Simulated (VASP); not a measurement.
# Ca (Im-3m) in VASP: vibrations by perturbation theory with rpbe exchange, lyp correlation

Aim: the vibrations by perturbation theory of Ca with rpbe exchange, lyp correlation.

Program: VASP 6.6.1. These are calculated values, not measurements. Logs are shortened: lines on timing, memory, paths and dates and some standing lists are left out, and cuts for length are marked.

## 1. The cell of the first run

The structure is cubic, space group Im-3m (No. 229). The conventional cell has a = 4.480 Å, b = 4.480 Å, c = 4.480 Å, α = 90.00°, β = 90.00°, γ = 90.00°. Within 5.1 Å of Ca (site symmetry m-3m) lie 14 Ca at 3.88 to 4.48 Å.

This isn't the form of Ca at room conditions, which is fcc.

## 2. Vibrations by perturbation theory, rpbe exchange, lyp correlation, collinear spin

Contents of INCAR:

```
SYSTEM = Ca
ALGO = Normal
EDIFF = 1E-8
ENCUT = 500
GGA = LIBXC
GGA_COMPAT = .False.
IBRION = 8
ISIF = 2
ISMEAR = 1
ISPIN = 2
LASPH = .True.
LCHARG = .False.
LIBXC1 = GGA_X_RPBE
LIBXC2 = GGA_C_LYP
LORBIT = 11
LREAL = .False.
LWAVE = .False.
MAGMOM = 0.5
NBANDS = 15
NELM = 200
NSW = 1
PREC = Accurate
SIGMA = 0.1
```

Contents of KPOINTS:

```
k-points
0
Gamma
  6 6 6
  0 0 0
```

Contents of POSCAR:

```
Ca
1.0
   -2.2400000000      2.2400000000      2.2400000000
    2.2400000000     -2.2400000000      2.2400000000
    2.2400000000      2.2400000000     -2.2400000000
Ca
1
Direct
    0.0000000000      0.0000000000      0.0000000000
```

Potentials or basis: VASP PAW PBE potentials, release 64 (Ca_sv).

Run with:

```console
$ cat potpaw_PBE.64/Ca_sv/POTCAR > POTCAR
$ mpirun -np 1 vasp_std > vasp.out
```

OUTCAR:

```text
SYSTEM = Ca
   EDIFF = 1E-8
   ENCUT = 500
   GGA = LIBXC
   IBRION = 8
   ISIF = 2
   ISMEAR = 1
   ISPIN = 2
   LASPH = .True.
   LORBIT = 11
   LREAL = .False.
   NELM = 200
   NSW = 1
   PREC = Accurate

 ion  position               nearest neighbor table
   1  0.000  0.000  0.000-

  LATTYP: Found a body centered cubic cell.
 ALAT       =     4.4800000000

  Lattice vectors:

 A1 = (  -2.2400000000,   2.2400000000,   2.2400000000)
 A2 = (   2.2400000000,  -2.2400000000,   2.2400000000)
 A3 = (   2.2400000000,   2.2400000000,  -2.2400000000)

Analysis of symmetry for initial positions (statically):
=====================================================================
 Subroutine PRICEL returns:
 Original cell was already a primitive cell.

 Routine SETGRP: Setting up the symmetry group for a
 body centered cubic supercell.

 Subroutine GETGRP returns: Found 48 space group operations
 (whereof 48 operations were pure point group operations)
 out of a pool of 48 trial point group operations.

The static configuration has the point symmetry O_h .

Analysis of symmetry for dynamics (positions and initial velocities):
=====================================================================
 Subroutine PRICEL returns:
 Original cell was already a primitive cell.

 Routine SETGRP: Setting up the symmetry group for a
 body centered cubic supercell.

 Subroutine GETGRP returns: Found 48 space group operations
 (whereof 48 operations were pure point group operations)
 out of a pool of 48 trial point group operations.

The dynamic configuration has the point symmetry O_h .

Analysis of structural, dynamic, and magnetic symmetry:
=====================================================================
 Subroutine PRICEL returns:
 Original cell was already a primitive cell.

 Routine SETGRP: Setting up the symmetry group for a
 body centered cubic supercell.

 Subroutine GETGRP returns: Found 48 space group operations
 (whereof 48 operations were pure point group operations)
[... 737 lines left out ...]
  Total       -0.0426176     -0.0426176     -0.0426176      0.0000000      0.0000000     -0.0000000
  in kB       -1.5187817     -1.5187817     -1.5187817      0.0000000      0.0000000     -0.0000000
  external PRESSURE =      -1.5187817 kB  Pullay stress =       0.0000000 kB

 VOLUME and BASIS-vectors are now :
 -----------------------------------------------------------------------------
  energy-cutoff  :      500.00
  volume of cell :       44.96
      direct lattice vectors                 reciprocal lattice vectors
    -2.240000000  2.240000000  2.240000000     0.000000000  0.223214286  0.223214286
     2.240000000 -2.240000000  2.240000000     0.223214286  0.000000000  0.223214286
     2.240000000  2.240000000 -2.240000000     0.223214286  0.223214286  0.000000000

 POSITION                                       TOTAL-FORCE (eV/Angst)
 -----------------------------------------------------------------------------------
      0.00000      0.00000      0.00000        -0.000000      0.000000      0.000000
 -----------------------------------------------------------------------------------
    total drift:                               -0.000000     -0.000000     -0.000000

  FREE ENERGIE OF THE ION-ELECTRON SYSTEM (eV)
  ---------------------------------------------------
  free  energy   TOTEN  =        -1.0957946468 eV

  energy  without entropy=       -1.0951774758  energy(sigma->0) =       -1.09558892

[... ionic steps 2 to 3 ...]

--------------------------------------- Ionic step        4  -------------------------------------------

 Free energy of the ion-electron system (eV)
  ---------------------------------------------------
  ---------------------------------------------------
  free energy    TOTEN  =        -0.40138858 eV

  energy without entropy =       -0.40138858

------------------------ aborting loop because EDIFF is reached ----------------------------------------

 INTERNAL STRAIN TENSOR  FOR ION    1  DIRECTION 1   (eV/Angst):
 -----------------------------------------------------------------------------
     0.02034 -0.00000 -0.00000
     0.00000  0.00011 -0.00000
     0.00000 -0.00000  0.00011

 INTERNAL STRAIN TENSOR FOR ION    1 for displacements in x,y,z  (eV/Angst):
          X           Y           Z          XY          YZ          ZX
  --------------------------------------------------------------------------------
  x     0.00000     0.00000     0.00000     0.00000     0.00000     0.00000
  y     0.00000     0.00000     0.00000     0.00000     0.00000     0.00000
  z     0.00000     0.00000     0.00000     0.00000     0.00000     0.00000

 SECOND DERIVATIVES (NOT SYMMETRIZED)
 ------------------------------------
               1X          1Y          1Z
  1X    -0.002813    0.000000    0.000000
  1Y     0.000000   -0.002813    0.000000
  1Z     0.000000    0.000000   -0.002813

 Eigenvectors and eigenvalues of the dynamical matrix
 ----------------------------------------------------

   1 f  =    0.130980 THz     0.822971 2PiTHz    4.369021 cm-1     0.541689 meV
             X         Y         Z           dx          dy          dz
      0.000000  0.000000  0.000000     1.000000    0.000000    0.000000

   2 f  =    0.130980 THz     0.822971 2PiTHz    4.369021 cm-1     0.541689 meV
             X         Y         Z           dx          dy          dz
      0.000000  0.000000  0.000000     0.000000    1.000000    0.000000

   3 f  =    0.130980 THz     0.822971 2PiTHz    4.369021 cm-1     0.541689 meV
             X         Y         Z           dx          dy          dz
      0.000000  0.000000  0.000000     0.000000    0.000000    1.000000

--------------------------------------------------------------------------------------------------------

 ELASTIC MODULI CONTR FROM IONIC RELAXATION (kBar)
 Direction    XX          YY          ZZ          XY          YZ          ZX
 --------------------------------------------------------------------------------
 XX           0.0000      0.0000      0.0000      0.0000      0.0000      0.0000
 YY           0.0000      0.0000      0.0000      0.0000      0.0000      0.0000
 ZZ           0.0000      0.0000      0.0000      0.0000      0.0000      0.0000
 XY           0.0000      0.0000      0.0000      0.0000      0.0000      0.0000
 YZ           0.0000      0.0000      0.0000      0.0000      0.0000      0.0000
 ZX           0.0000      0.0000      0.0000      0.0000      0.0000      0.0000
 --------------------------------------------------------------------------------

 total charge

# of ion       s       p       d       tot
------------------------------------------
    1        2.084   5.826   0.162   8.072

 magnetization (x)

# of ion       s       p       d       tot
------------------------------------------
    1       -0.001   0.007   0.022   0.028
```

stdout:

```text
POSCAR found type information on POSCAR Ca
 POSCAR found :  1 types and       1 ions
 scaLAPACK will be used
 -----------------------------------------------------------------------------
|                                                                             |
|                                                                             |
|     You enforced a specific xc type in the INCAR file but a different       |
|     I HOPE YOU KNOW WHAT YOU ARE DOING!                                     |
|                                                                             |
 -----------------------------------------------------------------------------

 LDA part: xc-table for (None,None), standard interpolation
 POSCAR, INCAR and KPOINTS ok, starting setup
 FFT: planning ... GRIDC
 FFT: planning ... GRID_SOFT
 FFT: planning ... GRID
 WAVECAR not read
 entering main loop
 Linear response reoptimize wavefunctions to high precision
 Linear response DOF=           1
 Linear response progress:
 first order change of Fermi-energy  -0.43810E-03
 force on displaced ion       1 direction 1 :  -0.003   0.000   0.000
 Linear response finished
```

It took 1.9 min on 1 thread of Intel Xeon Platinum 8259CL at 2.50GHz (Skylake/Cascade Lake), shared host; peak memory 0.23 GiB.

Results:

```
Net moment                                            : 0.14 μB per cell
Site moments                                          : Ca +0.03 μB
Valence electrons inside the program's atomic spheres : Ca 8.07
```

Caveat: a moment this small can come from the mesh or the smearing; the PAW data sets were made with another functional, which shifts forces and pressure a little.
